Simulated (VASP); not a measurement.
# SiO2 (P1) in VASP: notebook

SiO2 is run at these levels: PBE; tasks: single point.

Everything below comes from runs of VASP 6.6.1. Logs are shortened: lines on timing, memory, paths and dates and some standing lists are left out, and cuts for length are marked.

### Step 1. The cell of the first run

The typed cell holds 6 atoms: a = 5.074 Å, b = 4.994 Å, c = 5.042 Å, α = 122.96°, β = 123.41°, γ = 83.94°.

### Step 2. Single point, PBE

Input file INCAR:

```
  PREC = Accurate
  ENCUT = 520
  EDIFF = 1E-6
  ISMEAR = 0
  SIGMA = 0.02
  LREAL = False
  LASPH = True
  NELM = 60
  ALGO = Normal
  ISIF = 2
  LWAVE = False
  LCHARG = False
  GGA = PE
  NBANDS = 25
```

Input file KPOINTS:

```
Automatic mesh
0
Gamma
  4 4 4
```

Input file POSCAR:

```
SiO2
1.0
   -2.3885848797      2.4146137571      3.7697606263
    2.3704856368     -2.3478870885      3.7159729780
    2.4211115729      2.3804137817     -3.7274496093
Si O
2 4
Direct
   -0.0307515946     -0.0022305666     -0.0007496808
    0.7266070421      0.2897720004      0.5390523173
    0.9500067252      0.6383290985      0.8484468233
    0.3664321211      0.2330867362      0.3625046623
    0.7375185214      0.1218099156      0.1393711296
    0.8822663358      0.0196771364      0.6449320950
```

Potentials or basis: VASP PAW PBE potentials, release 64 (Si, O).

The run is started by

```console
$ cat potpaw_PBE.64/Si/POTCAR potpaw_PBE.64/O/POTCAR > POTCAR
$ mpirun -np 1 vasp_std > vasp.out
```

OUTCAR:

```text
PREC = Accurate
   ENCUT = 520
   EDIFF = 1E-6
   ISMEAR = 0
   LREAL = False
   LASPH = True
   NELM = 60
   ISIF = 2
   GGA = PE

 ion  position               nearest neighbor table
   1  0.969  0.998  0.999-   3 1.51   5 1.60   6 1.65   4 1.70   2 2.87   2 3.03   2 3.11
   2  0.727  0.290  0.539-   4 1.50   3 1.50   6 1.68   5 1.74   1 2.87   1 3.03   1 3.11
   3  0.950  0.638  0.848-   2 1.50   1 1.51
   4  0.366  0.233  0.363-   2 1.50   1 1.70
   5  0.738  0.122  0.139-   1 1.60   2 1.74
   6  0.882  0.020  0.645-   1 1.65   2 1.68

  LATTYP: Found a triclinic cell.
 ALAT       =     5.0741297286
 B/A-ratio  =     1.3269236942
 C/A-ratio  =     0.9936731632
 COS(alpha) =     0.0113706310
 COS(beta)  =     0.5506136748
 COS(gamma) =     0.6752660959

  Lattice vectors:

 A1 = (  -2.3885848797,   2.4146137571,   3.7697606263)
 A2 = (  -4.7590705165,   4.7625008456,   0.0537876483)
 A3 = (  -2.4211115729,  -2.3804137817,   3.7274496093)

Analysis of symmetry for initial positions (statically):
=====================================================================
 Subroutine PRICEL returns:
 Original cell was already a primitive cell.

 Routine SETGRP: Setting up the symmetry group for a
 triclinic supercell.

 Subroutine GETGRP returns: Found  1 space group operations
 (whereof  1 operations were pure point group operations)
 out of a pool of  2 trial point group operations.

The static configuration has the point symmetry C_1 .

Analysis of symmetry for dynamics (positions and initial velocities):
=====================================================================
 Subroutine PRICEL returns:
 Original cell was already a primitive cell.

 Routine SETGRP: Setting up the symmetry group for a
 triclinic supercell.

 Subroutine GETGRP returns: Found  1 space group operations
 (whereof  1 operations were pure point group operations)
 out of a pool of  2 trial point group operations.

The dynamic configuration has the point symmetry C_1 .

 Subroutine INISYM returns: Found  1 space group operations
 (whereof  1 operations are pure point group operations),
 and found     1 'primitive' translations

----------------------------------------------------------------------------------------

                                     Primitive cell

  volume of cell :      85.9843

  direct lattice vectors                    reciprocal lattice vectors
    -2.388584880  2.414613757  3.769760626    -0.001092322  0.207394354  0.131736119
     2.370485637 -2.347887088  3.715972978     0.209037566 -0.002601421  0.134116048
     2.421111573  2.380413782 -3.727449609     0.207289229  0.207155117 -0.001345358

  length of vectors
     5.074129729  4.994019534  5.042026538     0.245699036  0.248375896  0.293059511

  position of ions in fractional coordinates (direct lattice)
     0.969248405  0.997769433  0.999250319
     0.726607042  0.289772000  0.539052317
     0.950006725  0.638329099  0.848446823
     0.366432121  0.233086736  0.362504662
     0.737518521  0.121809916  0.139371130
     0.882266336  0.019677136  0.644932095

  ion indices of the primitive-cell ions
   primitive index   ion index
                 1           1
                 2           2
                 3           3
                 4           4
                 5           5
                 6           6

----------------------------------------------------------------------------------------

 KPOINTS: Automatic mesh

Automatic generation of k-mesh.
 Grid dimensions read from file:
 generate k-points for:    4    4    4

 Generating k-lattice:

  Cartesian coordinates                     Fractional coordinates (reciprocal lattice)
    -0.000273080  0.051848589  0.032934030     0.250000000  0.000000000  0.000000000
     0.052259391 -0.000650355  0.033529012     0.000000000  0.250000000 -0.000000000
     0.051822307  0.051788779 -0.000336340     0.000000000  0.000000000  0.250000000

  Length of vectors
     0.061424759  0.062093974  0.073264878

  Shift w.r.t. Gamma in fractional coordinates (k-lattice)
     0.000000000  0.000000000  0.000000000

 Subroutine IBZKPT returns following result:
 ===========================================

 Found     36 irreducible k-points:

 Following reciprocal coordinates:
            Coordinates               Weight
  0.000000  0.000000  0.000000      1.000000
  0.250000  0.000000  0.000000      2.000000
  0.500000  0.000000  0.000000      1.000000
  0.000000  0.250000 -0.000000      2.000000
  0.250000  0.250000 -0.000000      2.000000
  0.500000  0.250000 -0.000000      2.000000
[... 16 lines left out ...]
  0.000000 -0.250000  0.250000      2.000000
  0.250000 -0.250000  0.250000      2.000000
 [... further k-points ...]
   k-points           NKPTS =     36   k-points in BZ     NKDIM =     36   number of bands    NBANDS=     25
   number of dos      NEDOS =    301   number of ions     NIONS =      6
   total plane-waves  NPLWV =  64000
   dimension x,y,z NGX =    40 NGY =   40 NGZ =   40
   dimension x,y,z NGXF=    80 NGYF=   80 NGZF=   80
   ions per type =               2   4
   NGX,Y,Z   is equivalent  to a cutoff of  13.11, 13.32, 13.19 a.u.
   NGXF,Y,Z  is equivalent  to a cutoff of  26.21, 26.63, 26.38 a.u.
 SYSTEM =  unknown system
   PREC   = accura    normal or accurate (medium, high low for compatibility)
   ISTART =      0    job   : 0-new  1-cont  2-samecut
   ICHARG =      2    charge: 1-file 2-atom 10-const
   ISPIN  =      1    spin polarized calculation?
   LNONCOLLINEAR =      F non collinear calculations
   LSORBIT =      F    spin-orbit coupling
   LASPH  =      T    aspherical Exc in radial PAW
   ENCUT  =  520.0 eV  38.22 Ry    6.18 a.u.   9.43  9.29  9.37*2*pi/ulx,y,z
   NELM   =     60;   NELMIN=  2; NELMDL= -5     # of ELM steps
   EDIFF  = 0.1E-05   stopping-criterion for ELM
   LREAL  =      F    real-space projection
   EDIFFG = 0.1E-04   stopping-criterion for IOM
   NSW    =      0    number of steps for IOM
   IBRION =     -1    ionic relax: 0-MD 1-quasi-New 2-CG
   NFREE  =      0    steps in history (QN), initial steepest desc. (CG)
   ISIF   =      2    stress and relaxation
   ISYM   =      2    0-nonsym 1-usesym 2-fastsym
   POTIM  = 0.5000    time-step for ionic-motion
   TEBEG  =    0.0;   TEEND  =   0.0 temperature during run
   PSTRESS=    0.0 pullay stress
   NELECT =      32.0000    total number of electrons
   NUPDOWN=      -1.0000    fix difference up-down
   EMIN   =  10.00;   EMAX   =-10.00  energy-range for DOS
   EFERMI =   0.00;   METHOD = LEGACY
   ISMEAR =     0;   SIGMA  =   0.02  broadening in eV -4-tet -1-fermi 0-gaus
   EFERMI_NEDOS =   21; number of points for ismear=-14 and -15
   IALGO  =     38    algorithm
   IMIX   =      4    mixing-type and parameters
     AMIX     =   0.40;   BMIX     =  1.00
     AMIX_MAG =   1.60;   BMIX_MAG =  1.00
  volume/ion in A,a.u.               =      14.33        96.71
  Fermi-wavevector in a.u.,A,eV,Ry     =   1.177566  2.225277 18.866669  1.386661
  Thomas-Fermi vector in A             =   2.313910
   LORBIT       =      0    0 simple, 1 ext, 2 COOP (PROOUT), +10 PAW based schemes
   GGA     = PE    functional components
   LHFCALC =     F    Hartree Fock is set to
   AEXX    =    0.0000 exact exchange contribution
   IVDW    =     0    specifies the selected vdW correction
   LEPSILON=     F    determine dielectric tensor
   LRPA    =     F    only Hartree local field effects (RPA)
 non-spin polarized calculation
 Gauss-broadening in eV      SIGMA  =   0.02
  energy-cutoff  :      520.00
  volume of cell :       85.98
 maximum number of plane-waves:      2334
 NGX is ok and might be reduce to    40
   NGX = 19   NGY = 19   NGZ = 19

 number of electron      32.0000001 magnetization

 Free energy of the ion-electron system (eV)
  ---------------------------------------------------
  ext. energy  EPLUGINS =         0.00000000
  ---------------------------------------------------
  free energy    TOTEN  =       -46.15650479 eV

  energy without entropy =      -46.15650479  energy(sigma->0) =      -46.15650479

 E-fermi :   0.1902     XC(G=0):  -8.3956

 val. band max:        0.0422863109   @ k =   0.0000   0.0000   0.0000
 cond. band min:       5.6936236290   @ k =   0.0000   0.0000   0.0000
 fundamental gap:      5.6513373181
 Fermi energy:         0.1902074517

 k-point     1 :       0.0000    0.0000    0.0000
  band No.  band energies     occupation
      1     -19.9177      2.00000
      2     -17.9661      2.00000
      3     -16.9725      2.00000
      4     -16.5206      2.00000
      5      -9.4382      2.00000
      6      -5.9933      2.00000
[... 17 lines left out ...]
     24      13.2198      0.00000
     25      13.7775      0.00000

 k-point     2 :       0.2500    0.0000    0.0000
  band No.  band energies     occupation
      1     -19.8052      2.00000
      2     -18.0170      2.00000
      3     -17.1474      2.00000
      4     -16.5360      2.00000
      5      -9.0267      2.00000
      6      -6.0958      2.00000
[... 17 lines left out ...]
     24      13.2755      0.00000
     25      13.5209      0.00000

 k-point     3 :       0.5000    0.0000    0.0000
  band No.  band energies     occupation
      1     -19.6728      2.00000
      2     -18.0952      2.00000
      3     -17.3093      2.00000
      4     -16.5509      2.00000
      5      -8.5275      2.00000
      6      -6.3075      2.00000
[... 552 lines left out ...]
 k-point    23 :       0.0000   -0.2500    0.2500
  band No.  band energies     occupation
      1     -19.8247      2.00000
      2     -17.9376      2.00000
      3     -17.1048      2.00000
      4     -16.6514      2.00000
      5      -9.0965      2.00000
      6      -5.9134      2.00000
[... 17 lines left out ...]
     24      13.0438      0.00000
     25      13.6787      0.00000

 k-point    24 :       0.2500   -0.2500    0.2500
  band No.  band energies     occupation
      1     -19.6992      2.00000
      2     -17.9872      2.00000
      3     -17.3157      2.00000
      4     -16.6398      2.00000
      5      -8.6056      2.00000
      6      -6.1780      2.00000
[... 17 lines left out ...]
     24      12.7849      0.00000
     25      14.0149      0.00000

 [... further k-points ...]

------------------------ aborting loop because EDIFF is reached ----------------------------------------

  FORCE on cell =-STRESS in cart. coord.  units (eV):
  Direction    XX          YY          ZZ          XY          YZ          ZX
  --------------------------------------------------------------------------------------
  -------------------------------------------------------------------------------------
  Total        7.6447309      4.6096637      6.3922243     -2.3829516      2.8431923      6.7966507
  in kB      142.4471637     85.8936080    119.1087350    -44.4024389     52.9782778    126.6445641
  external PRESSURE =     115.8165022 kB  Pullay stress =       0.0000000 kB

 VOLUME and BASIS-vectors are now :
 -----------------------------------------------------------------------------
  energy-cutoff  :      520.00
  volume of cell :       85.98
      direct lattice vectors                 reciprocal lattice vectors
    -2.388584880  2.414613757  3.769760626    -0.001092322  0.207394354  0.131736119
     2.370485637 -2.347887088  3.715972978     0.209037566 -0.002601421  0.134116048
     2.421111573  2.380413782 -3.727449609     0.207289229  0.207155117 -0.001345358

 POSITION                                       TOTAL-FORCE (eV/Angst)
 -----------------------------------------------------------------------------------
      2.46936      2.37634      3.63686         4.045539     -0.755873      4.430032
      0.25644      2.35729      1.80663        -8.026970      2.028040     -0.165843
      1.29816      2.81483      2.79077        -0.411471      3.096251     -0.029226
      0.55494      1.20044      0.89629         1.360206     -4.169443     -3.783634
     -1.13544      1.82659      2.71341         1.577843      0.183596     -0.222418
     -0.49927      3.61934      0.99510         1.454853     -0.382572     -0.228911
 -----------------------------------------------------------------------------------
    total drift:                                0.000489      0.000183      0.000025

  FREE ENERGIE OF THE ION-ELECTRON SYSTEM (eV)
  ---------------------------------------------------
  free  energy   TOTEN  =       -46.1565047908 eV

  energy  without entropy=      -46.1565047908  energy(sigma->0) =      -46.15650479
```

It took 3.2 min on 1 thread of Intel Xeon 8259CL, shared host; peak memory 0.25 GiB.

What came out:

| Quantity | Value |
| --- | --- |
| Free energy | -46.1565 eV |
| Pressure | 11.6 GPa |
| Largest force | 8.281 eV/Å |
| Band gap on the k mesh | 5.65 eV |

Forces in eV/Å, atoms in the order of the input:
```
Si   4.046 -0.756  4.430
Si  -8.027  2.028 -0.166
O   -0.411  3.096 -0.029
O    1.360 -4.169 -3.784
O    1.578  0.184 -0.222
O    1.455 -0.383 -0.229
```

Caveat: the stress differs along the axes, from 9 to 14 GPa; forces of over 1 eV/Å act on the atoms, so gaps and moduli don't describe the material at rest.

(Part 1 of 2 ends here.)
